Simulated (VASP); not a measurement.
# Nd2Y2Cl (P-3m1) in VASP: a series of runs

Runs on Nd2Y2Cl. Level: PBE. Tasks: single point.

All numbers are computed with VASP 6.6.1; they aren't measurements. Logs are shortened: lines on timing, memory, paths and dates and some standing lists are left out, and cuts for length are marked.

## 1. The cell of the first run

It takes space group P-3m1 (No. 164, trigonal). Conventional cell: a = 3.710 Å, b = 3.710 Å, c = 13.060 Å, α = 90.00°, β = 90.00°, γ = 120.00°. Within 4.1 Å of Nd (site symmetry 3m) lie 3 Cl at 3.11 Å and 3 Y at 3.56 Å and 6 Nd at 3.71 Å. Y (site symmetry 3m) has 3 Nd at 3.56 Å and 9 Y at 3.57 to 3.71 Å within 4.7 Å. Within 4.1 Å of Cl (site symmetry -3m) lie 6 Nd at 3.11 Å and 6 Cl at 3.71 Å.

The cell was built from a structure type or drawn by symmetry, and may not be a known phase.

## 2. Single point, PBE

File INCAR:

```
PREC = Accurate
ENCUT = 500
EDIFF = 1E-6
ISMEAR = 0
SIGMA = 0.1
LREAL = False
LASPH = True
NELM = 200
ALGO = Normal
ISIF = 2
LWAVE = False
LCHARG = False
GGA = PE
NBANDS = 34
GGA_COMPAT = False
LMAXMIX = 6
```

File KPOINTS:

```
regular mesh
0
Gamma
  12 12 4
```

File POSCAR:

```
Nd2Y2Cl
1.0
    3.7102955506      0.0000000000      0.0000000000
   -1.8551477753      3.2132102024      0.0000000000
    0.0000000000      0.0000000000     13.0597226265
Nd Y Cl
2 2 1
Direct
    0.3333333333      0.6666666667      0.3271686947
    0.6666666667      0.3333333333      0.6728313053
    0.3333333333      0.6666666667      0.8907563656
    0.6666666667      0.3333333333      0.1092436344
    0.0000000000      0.0000000000      0.5000000000
```

Potentials or basis: VASP PAW PBE potentials, release 64 (Nd_3, Y_sv, Cl), 4f in core.

The run is started by

```
cat potpaw_PBE.64/Nd_3/POTCAR potpaw_PBE.64/Y_sv/POTCAR potpaw_PBE.64/Cl/POTCAR > POTCAR
mpirun -np 1 vasp_std > vasp.out
```

OUTCAR:

```text
PREC = Accurate
   ENCUT = 500
   EDIFF = 1E-6
   ISMEAR = 0
   LREAL = False
   LASPH = True
   NELM = 200
   ISIF = 2
   GGA = PE

 ion  position               nearest neighbor table
   1  0.333  0.667  0.327-   5 3.11   5 3.11   5 3.11   4 3.56   4 3.56   4 3.56
   2  0.667  0.333  0.673-   5 3.11   5 3.11   5 3.11   3 3.56   3 3.56   3 3.56
   3  0.333  0.667  0.891-   2 3.56   2 3.56   2 3.56   4 3.57   4 3.57   4 3.57
   4  0.667  0.333  0.109-   1 3.56   1 3.56   1 3.56   3 3.57   3 3.57   3 3.57
   5  0.000  0.000  0.500-   1 3.11   2 3.11   2 3.11   1 3.11   2 3.11   1 3.11

  LATTYP: Found a hexagonal cell.
 ALAT       =     3.7102955506
 C/A-ratio  =     3.5198604662

  Lattice vectors:

 A1 = (   3.7102955506,   0.0000000000,   0.0000000000)
 A2 = (  -1.8551477753,   3.2132102024,   0.0000000000)
 A3 = (   0.0000000000,   0.0000000000,  13.0597226265)

Analysis of symmetry for initial positions (statically):
=====================================================================
 Subroutine PRICEL returns:
 Original cell was already a primitive cell.

 Routine SETGRP: Setting up the symmetry group for a
 hexagonal supercell.

 Subroutine GETGRP returns: Found 12 space group operations
 (whereof 12 operations were pure point group operations)
 out of a pool of 24 trial point group operations.

The static configuration has the point symmetry D_3d.

Analysis of symmetry for dynamics (positions and initial velocities):
=====================================================================
 Subroutine PRICEL returns:
 Original cell was already a primitive cell.

 Routine SETGRP: Setting up the symmetry group for a
 hexagonal supercell.

 Subroutine GETGRP returns: Found 12 space group operations
 (whereof 12 operations were pure point group operations)
 out of a pool of 24 trial point group operations.

The dynamic configuration has the point symmetry D_3d.

 Subroutine INISYM returns: Found 12 space group operations
 (whereof 12 operations are pure point group operations),
 and found     1 'primitive' translations

----------------------------------------------------------------------------------------

                                     Primitive cell

  volume of cell :     155.6975

  direct lattice vectors                    reciprocal lattice vectors
     3.710295551  0.000000000  0.000000000     0.269520308  0.155607622  0.000000000
    -1.855147775  3.213210202  0.000000000     0.000000000  0.311215245  0.000000000
     0.000000000  0.000000000 13.059722626     0.000000000  0.000000000  0.076571305

  length of vectors
     3.710295551  3.710295551 13.059722626     0.311215245  0.311215245  0.076571305

  position of ions in fractional coordinates (direct lattice)
     0.333333333  0.666666667  0.327168695
     0.666666667  0.333333333  0.672831305
     0.333333333  0.666666667  0.890756366
     0.666666667  0.333333333  0.109243634
     0.000000000  0.000000000  0.500000000

  ion indices of the primitive-cell ions
   primitive index   ion index
                 1           1
                 2           2
                 3           3
                 4           4
                 5           5

----------------------------------------------------------------------------------------

 KPOINTS: regular mesh

Automatic generation of k-mesh.
 Grid dimensions read from file:
 generate k-points for:   12   12    4

 Generating k-lattice:

  Cartesian coordinates                     Fractional coordinates (reciprocal lattice)
     0.022460026  0.012967302  0.000000000     0.083333333  0.000000000  0.000000000
     0.000000000  0.025934604  0.000000000     0.000000000  0.083333333  0.000000000
     0.000000000  0.000000000  0.019142826     0.000000000  0.000000000  0.250000000

  Length of vectors
     0.025934604  0.025934604  0.019142826

  Shift w.r.t. Gamma in fractional coordinates (k-lattice)
     0.000000000  0.000000000  0.000000000

 Subroutine IBZKPT returns following result:
 ===========================================

 Found     69 irreducible k-points:

 Following reciprocal coordinates:
            Coordinates               Weight
  0.000000  0.000000  0.000000      1.000000
  0.083333 -0.000000  0.000000      6.000000
  0.166667 -0.000000  0.000000      6.000000
  0.250000  0.000000  0.000000      6.000000
  0.333333  0.000000  0.000000      6.000000
  0.416667  0.000000  0.000000      6.000000
[... 16 lines left out ...]
  0.166667 -0.000000  0.250000      6.000000
  0.000000  0.166667  0.250000      6.000000
 [... further k-points ...]
   k-points           NKPTS =     69   k-points in BZ     NKDIM =     69   number of bands    NBANDS=     34
   number of dos      NEDOS =    301   number of ions     NIONS =      5
   total plane-waves  NPLWV =  75264
   dimension x,y,z NGX =    28 NGY =   28 NGZ =   96
   dimension x,y,z NGXF=    56 NGYF=   56 NGZF=  192
   ions per type =               2   2   1
   NGX,Y,Z   is equivalent  to a cutoff of  12.55, 12.55, 12.22 a.u.
   NGXF,Y,Z  is equivalent  to a cutoff of  25.09, 25.09, 24.44 a.u.
 SYSTEM =  unknown system
   PREC   = accura    normal or accurate (medium, high low for compatibility)
   ISTART =      0    job   : 0-new  1-cont  2-samecut
   ICHARG =      2    charge: 1-file 2-atom 10-const
   ISPIN  =      1    spin polarized calculation?
   LNONCOLLINEAR =      F non collinear calculations
   LSORBIT =      F    spin-orbit coupling
   LASPH  =      T    aspherical Exc in radial PAW
   ENCUT  =  500.0 eV  36.75 Ry    6.06 a.u.   6.76  6.76 23.81*2*pi/ulx,y,z
   NELM   =    200;   NELMIN=  2; NELMDL= -5     # of ELM steps
   EDIFF  = 0.1E-05   stopping-criterion for ELM
   LREAL  =      F    real-space projection
   EDIFFG = 0.1E-04   stopping-criterion for IOM
   NSW    =      0    number of steps for IOM
   IBRION =     -1    ionic relax: 0-MD 1-quasi-New 2-CG
   NFREE  =      0    steps in history (QN), initial steepest desc. (CG)
   ISIF   =      2    stress and relaxation
   ISYM   =      2    0-nonsym 1-usesym 2-fastsym
   POTIM  = 0.5000    time-step for ionic-motion
   TEBEG  =    0.0;   TEEND  =   0.0 temperature during run
   PSTRESS=    0.0 pullay stress
   NELECT =      51.0000    total number of electrons
   NUPDOWN=      -1.0000    fix difference up-down
   EMIN   =  10.00;   EMAX   =-10.00  energy-range for DOS
   EFERMI =   0.00;   METHOD = LEGACY
   ISMEAR =     0;   SIGMA  =   0.10  broadening in eV -4-tet -1-fermi 0-gaus
   EFERMI_NEDOS =   21; number of points for ismear=-14 and -15
   IALGO  =     38    algorithm
   IMIX   =      4    mixing-type and parameters
     AMIX     =   0.40;   BMIX     =  1.00
     AMIX_MAG =   1.60;   BMIX_MAG =  1.00
  volume/ion in A,a.u.               =      31.14       210.14
  Fermi-wavevector in a.u.,A,eV,Ry     =   1.128507  2.132569 17.327409  1.273529
  Thomas-Fermi vector in A             =   2.265198
   LORBIT       =      0    0 simple, 1 ext, 2 COOP (PROOUT), +10 PAW based schemes
   GGA     = PE    functional components
   LHFCALC =     F    Hartree Fock is set to
   AEXX    =    0.0000 exact exchange contribution
   IVDW    =     0    specifies the selected vdW correction
   LEPSILON=     F    determine dielectric tensor
   LRPA    =     F    only Hartree local field effects (RPA)
 non-spin polarized calculation
 Gauss-broadening in eV      SIGMA  =   0.10
  energy-cutoff  :      500.00
  volume of cell :      155.70
 maximum number of plane-waves:      3984
   NGX = 13   NGY = 13   NGZ = 47

 number of electron      50.9999998 magnetization

 Free energy of the ion-electron system (eV)
  ---------------------------------------------------
  ext. energy  EPLUGINS =         0.00000000
  ---------------------------------------------------
  free energy    TOTEN  =       -26.84078329 eV

  energy without entropy =      -26.78888512  energy(sigma->0) =      -26.81483420

 E-fermi :   3.8041     XC(G=0):  -9.5314

 val. band max:        3.8033307235   @ k =  -0.1667   0.5000   0.2500
 cond. band min:       3.8046098231   @ k =   0.0000   0.3333   0.2500
 fundamental gap:      0.0012790996
 Fermi energy:         3.8041224904

 k-point     1 :       0.0000    0.0000    0.0000
  band No.  band energies     occupation
      1     -38.8918      2.00000
      2     -38.8576      2.00000
      3     -34.5066      2.00000
      4     -34.5050      2.00000
      5     -19.0378      2.00000
      6     -18.7619      2.00000
[... 26 lines left out ...]
     33       5.4775      0.00000
     34       5.7320      0.00000

 k-point     2 :       0.0833   -0.0000    0.0000
  band No.  band energies     occupation
      1     -38.8894      2.00000
      2     -38.8563      2.00000
      3     -34.5018      2.00000
      4     -34.5003      2.00000
      5     -19.0315      2.00000
      6     -18.7759      2.00000
[... 26 lines left out ...]
     33       5.6594      0.00000
     34       5.7111      0.00000

 k-point     3 :       0.1667   -0.0000    0.0000
  band No.  band energies     occupation
      1     -38.8829      2.00000
      2     -38.8528      2.00000
      3     -34.4888      2.00000
      4     -34.4874      2.00000
      5     -19.0149      2.00000
      6     -18.8245      2.00000
[... 26 lines left out ...]
     33       5.7076      0.00000
     34       5.8031      0.00000
[... 704 lines left out ...]
 k-point    23 :       0.1667   -0.0000    0.2500
  band No.  band energies     occupation
      1     -38.8829      2.00000
      2     -38.8528      2.00000
      3     -34.4888      2.00000
      4     -34.4874      2.00000
      5     -19.0149      2.00000
      6     -18.8245      2.00000
[... 26 lines left out ...]
     33       5.7721      0.00000
     34       5.7786      0.00000

 k-point    24 :       0.0000    0.1667    0.2500
  band No.  band energies     occupation
      1     -38.8829      2.00000
      2     -38.8528      2.00000
      3     -34.4888      2.00000
      4     -34.4874      2.00000
      5     -19.0149      2.00000
      6     -18.8245      2.00000
[... 26 lines left out ...]
     33       5.6102      0.00000
     34       5.8557      0.00000

 [... further k-points ...]

------------------------ aborting loop because EDIFF is reached ----------------------------------------

  FORCE on cell =-STRESS in cart. coord.  units (eV):
  Direction    XX          YY          ZZ          XY          YZ          ZX
  --------------------------------------------------------------------------------------
  -------------------------------------------------------------------------------------
  Total        0.0401947      0.0401947      0.0313117      0.0000000      0.0000000     -0.0000000
  in kB        0.4136162      0.4136162      0.3222071      0.0000000      0.0000000     -0.0000000
  external PRESSURE =       0.3831465 kB  Pullay stress =       0.0000000 kB

 VOLUME and BASIS-vectors are now :
 -----------------------------------------------------------------------------
  energy-cutoff  :      500.00
  volume of cell :      155.70
      direct lattice vectors                 reciprocal lattice vectors
     3.710295551  0.000000000  0.000000000     0.269520308  0.155607622  0.000000000
    -1.855147775  3.213210202  0.000000000     0.000000000  0.311215245  0.000000000
     0.000000000  0.000000000 13.059722626     0.000000000  0.000000000  0.076571305

 POSITION                                       TOTAL-FORCE (eV/Angst)
 -----------------------------------------------------------------------------------
     -0.00000      2.14214      4.27273         0.000000      0.000000      0.013091
      1.85515      1.07107      8.78699        -0.000000     -0.000000     -0.013091
     -0.00000      2.14214     11.63303        -0.000000      0.000000      0.017950
      1.85515      1.07107      1.42669         0.000000     -0.000000     -0.017950
      0.00000      0.00000      6.52986         0.000000      0.000000      0.000000
 -----------------------------------------------------------------------------------
    total drift:                               -0.000000      0.000000      0.000000

  FREE ENERGIE OF THE ION-ELECTRON SYSTEM (eV)
  ---------------------------------------------------
  free  energy   TOTEN  =       -26.8407832871 eV

  energy  without entropy=      -26.7888851194  energy(sigma->0) =      -26.81483420
```

Run time: 3.3 min. Hardware: 1 thread of Intel Xeon 6975P-C (Granite Rapids), shared host; peak memory 0.49 GiB.

Results:

```
Free energy            : -26.8408 eV
Pressure               : 0.0 GPa
Largest force          : 0.018 eV/Å
Band gap on the k mesh : zero (an odd number of electrons rules out a gap without spin polarisation)
```

Forces on the atoms (eV/Å):
```
Nd   0.000  0.000  0.013
Nd   0.000  0.000 -0.013
Y    0.000  0.000  0.018
Y    0.000  0.000 -0.018
Cl   0.000  0.000  0.000
```

Caveat: spin-orbit coupling is left out, which moves the levels of the heavy elements; the 4f electrons are frozen in the core, so they carry no moment and show no levels; an odd number of electrons without spin polarisation forces a metal; a magnetic or distorted state may lie lower; the run has no spin polarisation.

## 3. Single point, PBE

File INCAR:

```
SYSTEM = Nd2Y2Cl
PREC     = Accurate       ! precision mode
ENCUT    = 500            ! plane-wave cutoff, eV
EDIFF    = 1E-6           ! SCF threshold, eV
ISMEAR   = 0              ! smearing method
SIGMA    = 0.1            ! smearing width, eV
LREAL    = .False.        ! projectors in reciprocal space
LASPH    = .True.         ! aspherical terms in the spheres
NELM     = 200            ! most SCF steps
ALGO     = Normal         ! electronic algorithm
ISIF     = 2              ! what is computed and relaxed
LWAVE    = .False.        ! write WAVECAR
LCHARG   = .False.        ! write CHGCAR
GGA      = PE             ! functional
NBANDS   = 34             ! bands
GGA_COMPAT= .False.      
LMAXMIX  = 6              ! l up to which the mixer works
```

File KPOINTS:

```
Automatic mesh
0
Gamma
  12 12 4
  0 0 0
```

File POSCAR:

```
Nd2Y2Cl
1.0
    3.7101762958      0.0000000000      0.0000000000
   -1.8550881479      3.2131069247      0.0000000000
    0.0000000000      0.0000000000     13.0569947904
Nd Y Cl
2 2 1
Direct
    0.3333333333      0.6666666667      0.8272577247
    0.6666666667      0.3333333333      0.1727422753
    0.3333333333      0.6666666667      0.3906480186
    0.6666666667      0.3333333333      0.6093519814
    0.0000000000      0.0000000000      0.0000000000
```

Potentials or basis: VASP PAW PBE potentials, release 64 (Nd_3, Y_sv, Cl), 4f in core.

The run is started by

```
cat potpaw_PBE.64/Nd_3/POTCAR potpaw_PBE.64/Y_sv/POTCAR potpaw_PBE.64/Cl/POTCAR > POTCAR
mpirun -np 1 vasp_std > vasp.out
```

Wall time 3.1 min (1 thread of Intel Xeon 6975P-C (Granite Rapids), shared host); peak memory 0.49 GiB.

It converged, with:

```yaml
Free_energy: -26.8407 eV
Pressure: 0.1 GPa
Largest_force: 0.024 eV/Å
Band_gap_on_the_k_mesh: zero (an odd number of electrons rules out a gap without spin polarisation)
```

Forces in eV/Å, atoms in the order of the input:
```
Nd   0.000  0.000  0.011
Nd   0.000  0.000 -0.011
Y    0.000  0.000  0.024
Y    0.000  0.000 -0.024
Cl   0.000  0.000  0.000
```

Levels at points of the mesh, in eV from the Fermi level:
| k point | band 21 | band 22 | band 23 | band 24 | band 25 | band 26 | band 27 | band 28 | band 29 | band 30 |
| --- | --- | --- | --- | --- | --- | --- | --- | --- | --- | --- |
| (0.00, 0.00, 0.00) | -4.11 | -2.63 | -2.22 | -1.45 | 0.45 | 1.12 | 1.12 | 1.14 | 1.52 | 1.52 |
| (0.50, 0.00, 0.00) | -1.64 | -1.62 | -1.35 | -0.96 | -0.59 | -0.13 | -0.04 | 0.68 | 1.29 | 1.61 |
| (0.00, 0.00, 0.50) | -3.99 | -3.01 | -1.91 | -1.48 | 0.74 | 0.76 | 1.19 | 1.19 | 1.42 | 1.42 |
| (0.50, 0.00, 0.50) | -1.71 | -1.52 | -1.30 | -1.17 | -0.31 | -0.24 | 0.00 | 0.68 | 1.18 | 1.40 |

Caveat: spin-orbit coupling is left out, which moves the levels of the heavy elements; the 4f electrons are frozen in the core, so they carry no moment and show no levels; an odd number of electrons without spin polarisation forces a metal; a magnetic or distorted state may lie lower; the run has no spin polarisation.

## 4. Single point, PBE

File INCAR:

```
SYSTEM = Nd2Y2Cl
PREC = Accurate ; ENCUT = 500
EDIFF = 1E-6 ; ISMEAR = 0
SIGMA = 0.1 ; LREAL = .FALSE.
LASPH = .TRUE. ; NELM = 200
ALGO = Normal ; ISIF = 2
LWAVE = .FALSE. ; LCHARG = .TRUE.
GGA = PE ; LELF = .TRUE.
LVHAR = .TRUE. ; NBANDS = 34
GGA_COMPAT = .FALSE. ; LMAXMIX = 6
```

File KPOINTS:

```
Automatic mesh
0
G
  12 12 4
  0 0 0
```

File POSCAR:

```
Nd2Y2Cl
1.0
    3.7109919130      0.0000000000      0.0000000000
   -1.8554959565      3.2138132699      0.0000000000
    0.0000000000      0.0000000000     13.0605032105
Nd Y Cl
2 2 1
Direct
    0.3333333333      0.6666666667      0.8272577274
    0.6666666667      0.3333333333      0.1727422726
    0.3333333333      0.6666666667      0.3906626513
    0.6666666667      0.3333333333      0.6093373487
    0.0000000000      0.0000000000      0.0000000000
```

The run is started by

```
cat potpaw_PBE.64/Nd_3/POTCAR potpaw_PBE.64/Y_sv/POTCAR potpaw_PBE.64/Cl/POTCAR > POTCAR
mpirun -np 1 vasp_std > vasp.out
```

It took 3.2 min on 1 thread of Intel Xeon 6975P-C (Granite Rapids), shared host; peak memory 0.5 GiB.

The run converged. Its results:

- Free energy: -26.8408 eV
- Pressure: 0.0 GPa
- Largest force: 0.022 eV/Å
- Band gap on the k mesh: zero (an odd number of electrons rules out a gap without spin polarisation)

Forces in eV/Å, atoms in the order of the input:
```
Nd   0.000  0.000  0.010
Nd   0.000  0.000 -0.010
Y    0.000  0.000  0.022
Y    0.000  0.000 -0.022
Cl   0.000  0.000  0.000
```

Levels at points of the mesh, in eV from the Fermi level:
```
           k point  band 22  band 23  band 24  band 25  band 26  band 27  band 28  band 29
(0.00, 0.00, 0.00)    -2.63    -2.22    -1.45     0.45     1.12     1.12     1.14     1.52
(0.50, 0.00, 0.00)    -1.62    -1.35    -0.96    -0.59    -0.13    -0.04     0.68     1.28
(0.00, 0.00, 0.50)    -3.01    -1.91    -1.48     0.74     0.76     1.19     1.19     1.42
(0.50, 0.00, 0.50)    -1.52    -1.30    -1.17    -0.31    -0.24     0.00     0.68     1.18
```

Caveat: spin-orbit coupling is left out, which moves the levels of the heavy elements; the 4f electrons are frozen in the core, so they carry no moment and show no levels; an odd number of electrons without spin polarisation forces a metal; a magnetic or distorted state may lie lower; the run has no spin polarisation. Spin polarisation is off, so any magnetic state and its effect on volume and gap are missing.

## 5. The runs side by side

```tsv
cell	gap on the mesh (eV)	pressure (GPa)	largest force (eV/Å)
a = 3.710, b = 3.710, c = 13.060 Å, angles 90.0, 90.0, 120.0°, 5 atoms	none	0.0	0.02
a = 3.710, b = 3.710, c = 13.057 Å, angles 90.0, 90.0, 120.0°, 5 atoms	none	0.1	0.02
a = 3.711, b = 3.711, c = 13.061 Å, angles 90.0, 90.0, 120.0°, 5 atoms	none	0.0	0.02
```

Alike in all rows: task single point; level PBE; potentials or basis VASP PAW PBE potentials, release 64 (Nd_3, Y_sv, Cl), 4f in core; no spin polarisation; k mesh 12 × 12 × 4; cutoff (eV) 500; smearing gaussian 0.1 eV.

Caveats: spin-orbit coupling is left out, which moves the levels of the heavy elements; the 4f electrons are frozen in the core, so they carry no moment and show no levels; an odd number of electrons without spin polarisation forces a metal; a magnetic or distorted state may lie lower; the run has no spin polarisation.

Total energies depend on the potentials used, so only differences within one code and one set of settings carry meaning.
